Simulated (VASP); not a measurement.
# NiIrO2 (a cell with a defect) in VASP: further runs

The runs below take NiIrO2 (a cell with a defect) through single point, with r2SCAN+U.

All numbers are computed with VASP 6.6.1; they aren't measurements. Logs are shortened: lines on timing, memory, paths and dates and some standing lists are left out, and cuts for length are marked.

### Step 1. The cell of the first run

The cell holds a defect, 4 atoms: a = 3.559 Å, b = 3.528 Å, c = 3.565 Å, α = 91.02°, β = 89.81°, γ = 89.22°.

### Step 2. Single point, r2SCAN+U, collinear spin, ferromagnetic start

Contents of POSCAR:

```
NiIrO2
1.0
    3.5589930000      0.0240870000      0.0060970000
    0.0240870000      3.5273010000     -0.0315270000
    0.0060970000     -0.0315270000      3.5651980000
Ni Ir O
1 1 2
Direct
    0.5168030000      0.4975010000      0.5177930000
    0.9933620000      0.9890010000      0.0178270000
    0.9925490000      0.4993870000      0.0104570000
    0.0074750000      0.9894920000      0.5176300000
```

Contents of INCAR.step1:

```
PREC = Accurate
ENCUT = 520
ISMEAR = -5
SIGMA = 0.0391
LREAL = False
LASPH = True
NELM = 150
ISPIN = 2
MAGMOM = 1.17 0.54 0.22 0.3
LMAXMIX = 4
LDAU = True
LDAUTYPE = 2
LDAUL = 2 2 -1
LDAUU = 1.41 2.28 0
LDAUJ = 0 0 0
GGA = PE
ALGO = Normal
EDIFF = 1E-4
LWAVE = True
LCHARG = False
```

Contents of INCAR.step2:

```
PREC = Accurate
ENCUT = 520
EDIFF = 1E-6
ISMEAR = -1
SIGMA = 0.0391
LREAL = False
LASPH = True
NELM = 150
ALGO = Normal
ISIF = 2
LWAVE = False
LCHARG = False
ISPIN = 2
MAGMOM = 1.17 0.54 0.22 0.3
LORBIT = 11
LMAXMIX = 4
LDAU = True
LDAUTYPE = 2
LDAUL = 2 2 -1
LDAUU = 1.41 2.28 0
LDAUJ = 0 0 0
LDAUPRINT = 1
METAGGA = R2SCAN
LMIXTAU = True
ISTART = 1
```

Contents of KPOINTS:

```
Automatic mesh
0
Gamma
  5 5 5
  0 0.5 0
```

Potentials or basis: VASP PAW PBE potentials, release 64 (Ni, Ir, O).

Launch:

```sh
cat potpaw_PBE.64/Ni/POTCAR potpaw_PBE.64/Ir/POTCAR potpaw_PBE.64/O/POTCAR > POTCAR
cp INCAR.step1 INCAR
mpirun -np 1 vasp_std > vasp.out
cp INCAR.step2 INCAR
mpirun -np 1 vasp_std > vasp.out
```

OUTCAR:

```text
PREC = Accurate
   ENCUT = 520
   EDIFF = 1E-6
   ISMEAR = -1
   LREAL = False
   LASPH = True
   NELM = 150
   ISIF = 2
   ISPIN = 2
   LORBIT = 11
   METAGGA = R2SCAN
   ISTART = 1

 ion  position               nearest neighbor table
   1  0.517  0.498  0.518-   3 2.44   3 2.47   4 2.48   4 2.49   4 2.49   2 3.01   2 3.01   2 3.04
                             2 3.05   2 3.07   2 3.11   2 3.14   2 3.17
   2  0.993  0.989  0.018-   3 1.73   4 1.78   4 1.78   3 1.80   1 3.01   1 3.01   1 3.04   1 3.05
                             1 3.07   1 3.11   1 3.14   1 3.17
   3  0.993  0.499  0.010-   2 1.73   2 1.80   1 2.44   1 2.47
   4  0.007  0.989  0.518-   2 1.78   2 1.78   1 2.48   1 2.49   1 2.49

  LATTYP: Found a triclinic cell.
 ALAT       =     3.5590797309
 B/A-ratio  =     1.4178366320
 C/A-ratio  =     1.7079019456
 COS(alpha) =     0.0002720139
 COS(beta)  =     0.5756601718
 COS(gamma) =     0.7076761151

  Lattice vectors:

 A1 = (   3.5589930000,   0.0240870000,   0.0060970000)
 A2 = (   3.5650900000,  -0.0074400000,   3.5712950000)
 A3 = (   3.5288090000,  -3.4716870000,  -3.5275740000)

Analysis of symmetry for initial positions (statically):
=====================================================================
 Subroutine PRICEL returns:
 Original cell was already a primitive cell.

 Routine SETGRP: Setting up the symmetry group for a
 triclinic supercell.

 Subroutine GETGRP returns: Found  1 space group operations
 (whereof  1 operations were pure point group operations)
 out of a pool of  2 trial point group operations.

The static configuration has the point symmetry C_1 .

Analysis of symmetry for dynamics (positions and initial velocities):
=====================================================================
 Subroutine PRICEL returns:
 Original cell was already a primitive cell.

 Routine SETGRP: Setting up the symmetry group for a
 triclinic supercell.

 Subroutine GETGRP returns: Found  1 space group operations
 (whereof  1 operations were pure point group operations)
 out of a pool of  2 trial point group operations.

The dynamic configuration has the point symmetry C_1 .

Analysis of structural, dynamic, and magnetic symmetry:
=====================================================================
 Subroutine PRICEL returns:
 Original cell was already a primitive cell.

 Routine SETGRP: Setting up the symmetry group for a
 triclinic supercell.

 Subroutine GETGRP returns: Found  1 space group operations
 (whereof  1 operations were pure point group operations)
 out of a pool of  2 trial point group operations.

The overall configuration has the point symmetry C_1 .

 Subroutine INISYM returns: Found  1 space group operations
 (whereof  1 operations are pure point group operations),
 and found     1 'primitive' translations

----------------------------------------------------------------------------------------

                                     Primitive cell

  volume of cell :      44.7505

  direct lattice vectors                    reciprocal lattice vectors
[... 132 lines left out ...]
atom =   1  type =  1  l = 2

 onsite density matrix

spin component  1

  0.0435 -0.0279  0.0066 -0.0877 -0.0121
 -0.0279  0.9350  0.0099 -0.0029 -0.0007
  0.0066  0.0099  0.8614  0.0075 -0.0002
 -0.0877 -0.0029  0.0075  0.9484  0.0006
 -0.0121 -0.0007 -0.0002  0.0006  0.9492

spin component  2

  0.9749  0.0008  0.0001  0.0007  0.0001
  0.0008  0.9542 -0.0003  0.0000  0.0001
  0.0001 -0.0003  0.9493 -0.0003  0.0015
  0.0007  0.0000 -0.0003  0.9686  0.0001
  0.0001  0.0001  0.0015  0.0001  0.9518

 occupancies and eigenvectors

  o =  0.0340  v =  0.9948  0.0312 -0.0092  0.0955  0.0131  0.0000  0.0000  0.0000  0.0000  0.0000      0.0000  0.0000  0.0000  0.0000  0.0000  0.0000  0.0000  0.0000  0.0000  0.0000
  o =  0.8597  v =  0.0196 -0.1261  0.9895 -0.0683  0.0047  0.0000  0.0000  0.0000  0.0000  0.0000      0.0000  0.0000  0.0000  0.0000  0.0000  0.0000  0.0000  0.0000  0.0000  0.0000
  o =  0.9370  v =  0.0266 -0.9907 -0.1240  0.0387 -0.0314  0.0000  0.0000  0.0000  0.0000  0.0000      0.0000  0.0000  0.0000  0.0000  0.0000  0.0000  0.0000  0.0000  0.0000  0.0000
  o =  0.9486  v =  0.0000  0.0000  0.0000  0.0000  0.0000  0.0038 -0.0482 -0.9076 -0.0144  0.4168      0.0000  0.0000  0.0000  0.0000  0.0000  0.0000  0.0000  0.0000  0.0000  0.0000
  o =  0.9490  v = -0.0075  0.0358  0.0234  0.2024 -0.9783  0.0000  0.0000  0.0000  0.0000  0.0000      0.0000  0.0000  0.0000  0.0000  0.0000  0.0000  0.0000  0.0000  0.0000  0.0000
  o =  0.9525  v =  0.0000  0.0000  0.0000  0.0000  0.0000 -0.0085  0.0404  0.4151  0.0012  0.9088      0.0000  0.0000  0.0000  0.0000  0.0000  0.0000  0.0000  0.0000  0.0000  0.0000
  o =  0.9542  v =  0.0000  0.0000  0.0000  0.0000  0.0000 -0.0381  0.9973 -0.0609 -0.0015 -0.0169      0.0000  0.0000  0.0000  0.0000  0.0000  0.0000  0.0000  0.0000  0.0000  0.0000
  o =  0.9577  v =  0.0960 -0.0201 -0.0706 -0.9715 -0.2041  0.0000  0.0000  0.0000  0.0000  0.0000      0.0000  0.0000  0.0000  0.0000  0.0000  0.0000  0.0000  0.0000  0.0000  0.0000
  o =  0.9685  v =  0.0000  0.0000  0.0000  0.0000  0.0000 -0.1099 -0.0035 -0.0141  0.9938  0.0043      0.0000  0.0000  0.0000  0.0000  0.0000  0.0000  0.0000  0.0000  0.0000  0.0000
  o =  0.9750  v =  0.0000  0.0000  0.0000  0.0000  0.0000 -0.9932 -0.0384 -0.0031 -0.1100 -0.0060      0.0000  0.0000  0.0000  0.0000  0.0000  0.0000  0.0000  0.0000  0.0000  0.0000

atom =   2  type =  2  l = 2

 onsite density matrix

spin component  1

  0.7701  0.0245  0.0002  0.0042  0.0010
  0.0245  0.6757  0.0024 -0.0012 -0.0041
  0.0002  0.0024  0.6863 -0.0012 -0.0724
  0.0042 -0.0012 -0.0012  0.7402 -0.0014
  0.0010 -0.0041 -0.0724 -0.0014  0.7867

spin component  2

  0.8502 -0.0041  0.0003  0.0014  0.0017
 -0.0041  0.9437  0.0023 -0.0029 -0.0031
  0.0003  0.0023  0.6875 -0.0002 -0.0800
  0.0014 -0.0029 -0.0002  0.7419 -0.0009
  0.0017 -0.0031 -0.0800 -0.0009  0.7911

 occupancies and eigenvectors

  o =  0.6439  v =  0.0000  0.0000  0.0000  0.0000  0.0000  0.0055  0.0018 -0.8784 -0.0061 -0.4779      0.0000  0.0000  0.0000  0.0000  0.0000  0.0000  0.0000  0.0000  0.0000  0.0000
  o =  0.6484  v = -0.0048 -0.0042  0.8857  0.0188  0.4638  0.0000  0.0000  0.0000  0.0000  0.0000      0.0000  0.0000  0.0000  0.0000  0.0000  0.0000  0.0000  0.0000  0.0000  0.0000
  o =  0.6695  v =  0.2381 -0.9702  0.0125 -0.0315 -0.0288  0.0000  0.0000  0.0000  0.0000  0.0000      0.0000  0.0000  0.0000  0.0000  0.0000  0.0000  0.0000  0.0000  0.0000  0.0000
  o =  0.7399  v =  0.0917  0.0549  0.0198 -0.9941  0.0039  0.0000  0.0000  0.0000  0.0000  0.0000      0.0000  0.0000  0.0000  0.0000  0.0000  0.0000  0.0000  0.0000  0.0000  0.0000
  o =  0.7419  v =  0.0000  0.0000  0.0000  0.0000  0.0000 -0.0123  0.0144 -0.0092  0.9998  0.0042      0.0000  0.0000  0.0000  0.0000  0.0000  0.0000  0.0000  0.0000  0.0000  0.0000
  o =  0.7765  v =  0.9669  0.2337 -0.0005  0.1021  0.0089  0.0000  0.0000  0.0000  0.0000  0.0000      0.0000  0.0000  0.0000  0.0000  0.0000  0.0000  0.0000  0.0000  0.0000  0.0000
  o =  0.8248  v =  0.0001 -0.0320 -0.4637 -0.0075  0.8854  0.0000  0.0000  0.0000  0.0000  0.0000      0.0000  0.0000  0.0000  0.0000  0.0000  0.0000  0.0000  0.0000  0.0000  0.0000
  o =  0.8344  v =  0.0000  0.0000  0.0000  0.0000  0.0000 -0.0763  0.0316 -0.4765 -0.0095  0.8752      0.0000  0.0000  0.0000  0.0000  0.0000  0.0000  0.0000  0.0000  0.0000  0.0000
  o =  0.8501  v =  0.0000  0.0000  0.0000  0.0000  0.0000 -0.9960 -0.0464  0.0310 -0.0110 -0.0684      0.0000  0.0000  0.0000  0.0000  0.0000  0.0000  0.0000  0.0000  0.0000  0.0000
  o =  0.9441  v =  0.0000  0.0000  0.0000  0.0000  0.0000 -0.0437  0.9983  0.0182 -0.0147 -0.0301      0.0000  0.0000  0.0000  0.0000  0.0000  0.0000  0.0000  0.0000  0.0000  0.0000

 number of electron      30.9999999 magnetization      -1.6385858

 Free energy of the ion-electron system (eV)
  ---------------------------------------------------
  ext. energy  EPLUGINS =         0.00000000
  ---------------------------------------------------
  free energy    TOTEN  =       -71.80318062 eV

  energy without entropy =      -71.78844585  energy(sigma->0) =      -71.79581323

 E-fermi :   7.4933     XC(G=0): -12.7601

 val. band max:        7.4895004434   @ k =  -0.4000   0.5000   0.2000
 cond. band min:       7.4951476525   @ k =   0.0000  -0.3000   0.2000
 fundamental gap:      0.0056472091
 Fermi energy:         7.4932990747

 spin component 1

 k-point     1 :      -0.0000    0.1000    0.0000
  band No.  band energies     occupation
      1     -16.4147      1.00000
      2     -15.4791      1.00000
      3       0.0154      1.00000
      4       0.2234      1.00000
      5       0.6465      1.00000
      6       1.6176      1.00000
[... 1097 lines left out ...]
     19      12.1089      0.00000
     20      14.6325      0.00000

 [... further k-points ...]
[... 5 lines left out ...]
  --------------------------------------------------------------------------------------
  -------------------------------------------------------------------------------------
  Total       -0.1680983     22.3180487     17.3000928      0.2650955     -0.1525541      0.0486790
  in kB       -6.0183367    799.0413558    619.3861207      9.4910740     -5.4618125      1.7428278
  external PRESSURE =     470.8030466 kB  Pullay stress =       0.0000000 kB

 VOLUME and BASIS-vectors are now :
 -----------------------------------------------------------------------------
  energy-cutoff  :      520.00
  volume of cell :       44.75
      direct lattice vectors                 reciprocal lattice vectors
     3.558993000  0.024087000  0.006097000     0.280992224 -0.001923268 -0.000497544
     0.024087000  3.527301000 -0.031527000    -0.001923268  0.283538456  0.002510616
     0.006097000 -0.031527000  3.565198000    -0.000497544  0.002510616  0.280512383

 POSITION                                       TOTAL-FORCE (eV/Angst)
 -----------------------------------------------------------------------------------
      1.85444      1.75096      1.83350        -0.143816      0.005742     -0.005255
      3.55930      3.51187      0.03843         0.323989      2.963084      0.014903
      3.54457      1.78507      0.02759        -0.078855     -2.943556     -0.012058
      0.05359      3.47410      1.81430        -0.101317     -0.025270      0.002410
 -----------------------------------------------------------------------------------
    total drift:                                0.009490      0.004542      0.000049

  FREE ENERGIE OF THE ION-ELECTRON SYSTEM (eV)
  ---------------------------------------------------
  free  energy   TOTEN  =       -71.8031806208 eV

  energy  without entropy=      -71.7884458487  energy(sigma->0) =      -71.79581323

 total charge

# of ion       s       p       d       tot
------------------------------------------
    1        0.172   0.147   8.513   8.832
    2        0.848   1.106   7.576   9.530
    3        1.581   3.591   0.000   5.172
    4        1.578   3.564   0.000   5.142
--------------------------------------------------
tot          4.179   8.408  16.089  28.676

 magnetization (x)

# of ion       s       p       d       tot
------------------------------------------
    1       -0.010  -0.002  -1.063  -1.076
    2       -0.002   0.003  -0.360  -0.359
    3       -0.002  -0.086   0.000  -0.088
    4       -0.005  -0.103   0.000  -0.108
--------------------------------------------------
tot         -0.019  -0.188  -1.423  -1.630
```

Run time: 20 min. Hardware: 1 thread of Intel Xeon Platinum 8481C at 2.70GHz (Sapphire Rapids), shared host; peak memory 0.27 GiB.

Results:

| Item | Value |
| --- | --- |
| Free energy | -71.8032 eV |
| Pressure | 47.1 GPa |
| Largest force | 2.981 eV/Å |
| Net moment | -1.64 μB per cell |
| Site moments | Ni -1.08; Ir -0.36; O -0.09, -0.11 μB |
| Valence electrons inside the program's atomic spheres | Ni 8.83; Ir 9.53; O 5.17, 5.14 |

Forces in eV/Å, atoms in the order of the input:
```
Ni  -0.144  0.006 -0.005
Ir   0.324  2.963  0.015
O   -0.079 -2.944 -0.012
O   -0.101 -0.025  0.002
```

Stress tensor (GPa, compression positive):
```
-0.60  0.95  0.17
 0.95 79.90 -0.55
 0.17 -0.55 61.94
```

Levels at points of the mesh, in eV from the Fermi level:
Spin up:
```tsv
k point	band 10	band 11	band 12	band 13	band 14	band 15	band 16	band 17	band 18	band 19
(0.00, 0.50, 0.00)	-3.47	-2.56	-1.52	-1.47	-1.09	0.85	1.28	1.71	2.43	3.63
```
Spin down:
```csv
k point,band 14,band 15,band 16,band 17,band 18,band 19
"(0.00, 0.50, 0.00)",-2.27,-2.27,-0.11,0.75,1.93,3.41
```

Eigenvalues of the final occupation matrices:
```csv
site,spin,trace,eigenvalues
site 1 d,1,3.74,0.03 0.86 0.94 0.95 0.96
site 1 d,2,4.80,0.95 0.95 0.95 0.97 0.98
site 2 d,1,3.66,0.65 0.67 0.74 0.78 0.82
site 2 d,2,4.01,0.64 0.74 0.83 0.85 0.94
```

Caveat: the PAW data sets were made with another functional, which shifts forces and pressure a little; spin-orbit coupling is left out, which moves the levels of the heavy elements; tetrahedron occupations give inexact forces and stress in metals.

(Part 1 of 2 ends here.)
